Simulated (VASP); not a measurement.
# CsVCoN3 (P-6m2) in VASP: single point with PBE

Aim: the single point of CsVCoN3 with PBE.

All numbers are computed with VASP 6.6.1; they aren't measurements. Logs are shortened: lines on timing, memory, paths and dates and some standing lists are left out, and cuts for length are marked.

## Step 1: The cell of the first run

The structure is hexagonal, space group P-6m2 (No. 187). Conventional cell: a = 5.604 Å, b = 5.604 Å, c = 2.786 Å, α = 90.00°, β = 90.00°, γ = 120.00°. Cs (site symmetry -6m2) has 2 Cs at 2.79 Å and 12 N at 3.13 Å and 3 Co at 3.24 Å and 3 V at 3.24 Å within 3.7 Å. V (site symmetry -6m2) has 6 N at 2.05 Å and 2 V at 2.79 Å within 2.8 Å. Within 2.9 Å of Co (site symmetry -6m2) lie 6 N at 2.22 Å and 2 Co at 2.79 Å. N (site symmetry mm2) has 2 V at 2.05 Å and 2 Co at 2.22 Å and 4 N at 2.60 to 2.79 Å within 2.8 Å.

The cell was generated, and may not be a known phase.

## Step 2: Single point, PBE, collinear spin, ferromagnetic start

File INCAR:

```
SYSTEM = CsVCoN3
PREC = Accurate
ENCUT = 520
EDIFF = 1E-7
ISMEAR = 0
SIGMA = 0.1
LREAL = .FALSE.
LASPH = .TRUE.
NELM = 150
ALGO = Normal
ISIF = 2
LWAVE = .FALSE.
LCHARG = .FALSE.
ISPIN = 2
MAGMOM = 0 0.19 2.65 0.3 0.3 0.3
LORBIT = 11
LMAXMIX = 4
GGA = PE
NBANDS = 36
```

File KPOINTS:

```
regular mesh
0
G
  6 6 12
  0 0 0
```

File POSCAR:

```
CsVCoN3
1.0
    5.6035588436      0.0000000000      0.0000000000
   -2.8017794218      4.8528243102      0.0000000000
    0.0000000000      0.0000000000      2.7859809440
Cs V Co N
1 1 1 3
Direct
    0.6666666667      0.3333333333      0.0000000000
    0.3333333333      0.6666666667      0.0000000000
    0.0000000000      0.0000000000      0.0000000000
    0.6431277376      0.8215638688      0.5000000000
    0.1784361312      0.8215638688      0.5000000000
    0.1784361312      0.3568722624      0.5000000000
```

Potentials or basis: VASP PAW PBE potentials, release 64 (Cs_sv, V_sv, Co, N).

The run is started by

```bash
> cat potpaw_PBE.64/Cs_sv/POTCAR potpaw_PBE.64/V_sv/POTCAR potpaw_PBE.64/Co/POTCAR potpaw_PBE.64/N/POTCAR > POTCAR
> mpirun -np 1 vasp_std > vasp.out
```

OUTCAR:

```text
SYSTEM = CsVCoN3
   PREC = Accurate
   ENCUT = 520
   EDIFF = 1E-7
   ISMEAR = 0
   LREAL = .FALSE.
   LASPH = .TRUE.
   NELM = 150
   ISIF = 2
   ISPIN = 2
   LORBIT = 11
   GGA = PE

 ion  position               nearest neighbor table
   1  0.667  0.333  0.000-
   2  0.333  0.667  0.000-   5 2.05   5 2.05   4 2.05   4 2.05   6 2.05   6 2.05
   3  0.000  0.000  0.000-   4 2.22   5 2.22   4 2.22   5 2.22   6 2.22   6 2.22
   4  0.643  0.822  0.500-   2 2.05   2 2.05   3 2.22   3 2.22
   5  0.178  0.822  0.500-   2 2.05   2 2.05   3 2.22   3 2.22
   6  0.178  0.357  0.500-   2 2.05   2 2.05   3 2.22   3 2.22

  LATTYP: Found a hexagonal cell.
 ALAT       =     5.6035588436
 C/A-ratio  =     0.4971806350

  Lattice vectors:

 A1 = (   5.6035588436,   0.0000000000,   0.0000000000)
 A2 = (  -2.8017794218,   4.8528243102,   0.0000000000)
 A3 = (   0.0000000000,   0.0000000000,   2.7859809440)

Analysis of symmetry for initial positions (statically):
=====================================================================
 Subroutine PRICEL returns:
 Original cell was already a primitive cell.

 Routine SETGRP: Setting up the symmetry group for a
 hexagonal supercell.

 Subroutine GETGRP returns: Found 12 space group operations
 (whereof 12 operations were pure point group operations)
 out of a pool of 24 trial point group operations.

The static configuration has the point symmetry D_3h.

Analysis of symmetry for dynamics (positions and initial velocities):
=====================================================================
 Subroutine PRICEL returns:
 Original cell was already a primitive cell.

 Routine SETGRP: Setting up the symmetry group for a
 hexagonal supercell.

 Subroutine GETGRP returns: Found 12 space group operations
 (whereof 12 operations were pure point group operations)
 out of a pool of 24 trial point group operations.

The dynamic configuration has the point symmetry D_3h.

Analysis of structural, dynamic, and magnetic symmetry:
=====================================================================
 Subroutine PRICEL returns:
 Original cell was already a primitive cell.

 Routine SETGRP: Setting up the symmetry group for a
 hexagonal supercell.

 Subroutine GETGRP returns: Found 12 space group operations
 (whereof 12 operations were pure point group operations)
 out of a pool of 24 trial point group operations.

The overall configuration has the point symmetry D_3h.

 Subroutine INISYM returns: Found 12 space group operations
 (whereof 12 operations are pure point group operations),
 and found     1 'primitive' translations

----------------------------------------------------------------------------------------

                                     Primitive cell

  volume of cell :      75.7594

  direct lattice vectors                    reciprocal lattice vectors
     5.603558844  0.000000000  0.000000000     0.178458017  0.103032784  0.000000000
    -2.801779422  4.852824310  0.000000000     0.000000000  0.206065568  0.000000000
     0.000000000  0.000000000  2.785980944     0.000000000  0.000000000  0.358940000

  length of vectors
     5.603558844  5.603558844  2.785980944     0.206065568  0.206065568  0.358940000

  position of ions in fractional coordinates (direct lattice)
     0.666666667  0.333333333  0.000000000
     0.333333333  0.666666667  0.000000000
     0.000000000  0.000000000  0.000000000
     0.643127738  0.821563869  0.500000000
     0.178436131  0.821563869  0.500000000
     0.178436131  0.356872262  0.500000000

  ion indices of the primitive-cell ions
   primitive index   ion index
                 1           1
                 2           2
                 3           3
                 4           4
                 5           5
                 6           6

----------------------------------------------------------------------------------------

 KPOINTS: regular mesh

Automatic generation of k-mesh.
 Grid dimensions read from file:
 generate k-points for:    6    6   12
[... 25 lines left out ...]
  0.166667  0.166667  0.000000      6.000000
  0.333333  0.166667  0.000000     12.000000
[... 16 lines left out ...]
  0.166667  0.000000  0.250000     12.000000
  0.333333 -0.000000  0.250000     12.000000
 [... further k-points ...]
   k-points           NKPTS =     49   k-points in BZ     NKDIM =     49   number of bands    NBANDS=     36
   number of dos      NEDOS =    301   number of ions     NIONS =      6
   total plane-waves  NPLWV =  42336
   dimension x,y,z NGX =    42 NGY =   42 NGZ =   24
   dimension x,y,z NGXF=    84 NGYF=   84 NGZF=   48
   ions per type =               1   1   1   3
   NGX,Y,Z   is equivalent  to a cutoff of  12.46, 12.46, 14.32 a.u.
   NGXF,Y,Z  is equivalent  to a cutoff of  24.92, 24.92, 28.64 a.u.
 SYSTEM =  CsVCoN3
   PREC   = accura    normal or accurate (medium, high low for compatibility)
   ISTART =      0    job   : 0-new  1-cont  2-samecut
   ICHARG =      2    charge: 1-file 2-atom 10-const
   ISPIN  =      2    spin polarized calculation?
   LNONCOLLINEAR =      F non collinear calculations
   LSORBIT =      F    spin-orbit coupling
   LASPH  =      T    aspherical Exc in radial PAW
   ENCUT  =  520.0 eV  38.22 Ry    6.18 a.u.  10.42 10.42  5.18*2*pi/ulx,y,z
   NELM   =    150;   NELMIN=  2; NELMDL= -5     # of ELM steps
   EDIFF  = 0.1E-06   stopping-criterion for ELM
   LREAL  =      F    real-space projection
   EDIFFG = 0.1E-05   stopping-criterion for IOM
   NSW    =      0    number of steps for IOM
   IBRION =     -1    ionic relax: 0-MD 1-quasi-New 2-CG
   NFREE  =      0    steps in history (QN), initial steepest desc. (CG)
   ISIF   =      2    stress and relaxation
   ISYM   =      2    0-nonsym 1-usesym 2-fastsym
   POTIM  = 0.5000    time-step for ionic-motion
   TEBEG  =    0.0;   TEEND  =   0.0 temperature during run
   PSTRESS=    0.0 pullay stress
   NELECT =      46.0000    total number of electrons
   NUPDOWN=      -1.0000    fix difference up-down
   EMIN   =  10.00;   EMAX   =-10.00  energy-range for DOS
   EFERMI =   0.00;   METHOD = LEGACY
   ISMEAR =     0;   SIGMA  =   0.10  broadening in eV -4-tet -1-fermi 0-gaus
   EFERMI_NEDOS =   21; number of points for ismear=-14 and -15
   IALGO  =     38    algorithm
   IMIX   =      4    mixing-type and parameters
     AMIX     =   0.40;   BMIX     =  1.00
     AMIX_MAG =   1.60;   BMIX_MAG =  1.00
  volume/ion in A,a.u.               =      12.63        85.21
  Fermi-wavevector in a.u.,A,eV,Ry     =   1.386272  2.619675 26.147010  1.921751
  Thomas-Fermi vector in A             =   2.510604
   LORBIT       =     11    0 simple, 1 ext, 2 COOP (PROOUT), +10 PAW based schemes
   GGA     = PE    functional components
   LHFCALC =     F    Hartree Fock is set to
   AEXX    =    0.0000 exact exchange contribution
   IVDW    =     0    specifies the selected vdW correction
   LEPSILON=     F    determine dielectric tensor
   LRPA    =     F    only Hartree local field effects (RPA)
 spin polarized calculation
 Gauss-broadening in eV      SIGMA  =   0.10
  energy-cutoff  :      520.00
  volume of cell :       75.76
 maximum number of plane-waves:      2057
 NGX is ok and might be reduce to    42

 number of electron      46.0000026 magnetization       3.7031899

 Free energy of the ion-electron system (eV)
  ---------------------------------------------------
  ext. energy  EPLUGINS =         0.00000000
  ---------------------------------------------------
  free energy    TOTEN  =       -38.84451547 eV

  energy without entropy =      -38.81463328  energy(sigma->0) =      -38.82957437

 E-fermi :   6.1497     XC(G=0): -11.7729

 val. band max:        6.1479622996   @ k =   0.5000   0.0000   0.0833
 cond. band min:       6.1533085603   @ k =   0.3333   0.3333   0.3333
 fundamental gap:      0.0053462607
 Fermi energy:         6.1496999063

 spin component 1

 k-point     1 :       0.0000    0.0000    0.0000
  band No.  band energies     occupation
      1     -58.8676      1.00000
      2     -32.6400      1.00000
      3     -32.6400      1.00000
      4     -32.6092      1.00000
      5     -15.9493      1.00000
      6      -8.7944      1.00000
[... 901 lines left out ...]
     34      14.2370      0.00000
     35      14.3050      0.00000

 [... further k-points ...]

 spin component 2

 k-point     1 :       0.0000    0.0000    0.0000
  band No.  band energies     occupation
      1     -58.6466      1.00000
      2     -32.4353      1.00000
      3     -32.4353      1.00000
      4     -32.3624      1.00000
      5     -15.9425      1.00000
      6      -8.3847      1.00000
[... 901 lines left out ...]
     34      14.4698      0.00000
     35      14.5054      0.00000

 [... further k-points ...]

 [bands above 35 left out]

------------------------ aborting loop because EDIFF is reached ----------------------------------------

  FORCE on cell =-STRESS in cart. coord.  units (eV):
  Direction    XX          YY          ZZ          XY          YZ          ZX
  --------------------------------------------------------------------------------------
  -------------------------------------------------------------------------------------
  Total        0.2020798      0.2020798      0.6261241     -0.0000000     -0.0000000     -0.0000000
  in kB        4.2736300      4.2736300     13.2414131     -0.0000000     -0.0000000     -0.0000000
  external PRESSURE =       7.2628910 kB  Pullay stress =       0.0000000 kB

 VOLUME and BASIS-vectors are now :
 -----------------------------------------------------------------------------
  energy-cutoff  :      520.00
  volume of cell :       75.76
      direct lattice vectors                 reciprocal lattice vectors
     5.603558844  0.000000000  0.000000000     0.178458017  0.103032784  0.000000000
    -2.801779422  4.852824310  0.000000000     0.000000000  0.206065568  0.000000000
     0.000000000  0.000000000  2.785980944     0.000000000  0.000000000  0.358940000

 POSITION                                       TOTAL-FORCE (eV/Angst)
 -----------------------------------------------------------------------------------
      2.80178      1.61761      0.00000         0.000000      0.000000     -0.000000
     -0.00000      3.23522      0.00000         0.000000      0.000000     -0.000000
      0.00000      0.00000      0.00000         0.000000      0.000000     -0.000000
      1.30196      3.98691      1.39299         0.001656      0.000956      0.000000
     -1.30196      3.98691      1.39299        -0.001656      0.000956      0.000000
      0.00000      1.73184      1.39299        -0.000000     -0.001912     -0.000000
 -----------------------------------------------------------------------------------
    total drift:                                0.000000     -0.000000     -0.000000

  FREE ENERGIE OF THE ION-ELECTRON SYSTEM (eV)
  ---------------------------------------------------
  free  energy   TOTEN  =       -38.8445154698 eV

  energy  without entropy=      -38.8146332801  energy(sigma->0) =      -38.82957437

 total charge

# of ion       s       p       d       tot
------------------------------------------
    1        1.859   4.747   0.189   6.795
    2        2.273   6.267   2.980  11.520
    3        0.301   0.349   7.087   7.737
    4        1.275   2.317   0.000   3.592
    5        1.275   2.317   0.000   3.592
    6        1.275   2.317   0.000   3.592
--------------------------------------------------
tot          8.259  18.314  10.255  36.828

 magnetization (x)

# of ion       s       p       d       tot
------------------------------------------
    1       -0.001   0.006  -0.002   0.003
    2        0.015   0.011   0.209   0.235
    3        0.004   0.006   2.419   2.430
    4        0.021   0.230   0.000   0.252
    5        0.021   0.230   0.000   0.252
    6        0.021   0.230   0.000   0.252
--------------------------------------------------
tot          0.082   0.715   2.625   3.422
```

Run time: 13 min. Hardware: 1 thread of Intel Xeon Platinum 8259CL at 2.50GHz (Skylake/Cascade Lake), shared host; peak memory 0.37 GiB.

Results:

- Free energy: -38.8445 eV
- Pressure: 0.7 GPa
- Net moment: 3.70 μB per cell
- Site moments: Cs +0.00; V +0.23; Co +2.43; N +0.25 μB
- Valence electrons inside the program's atomic spheres: Cs 6.79; V 11.52; Co 7.74; N 3.59

Caveat: spin-orbit coupling is left out, which moves the levels of the heavy elements; a cell with one magnetic atom can't hold antiferromagnetic order, which such compounds often take.
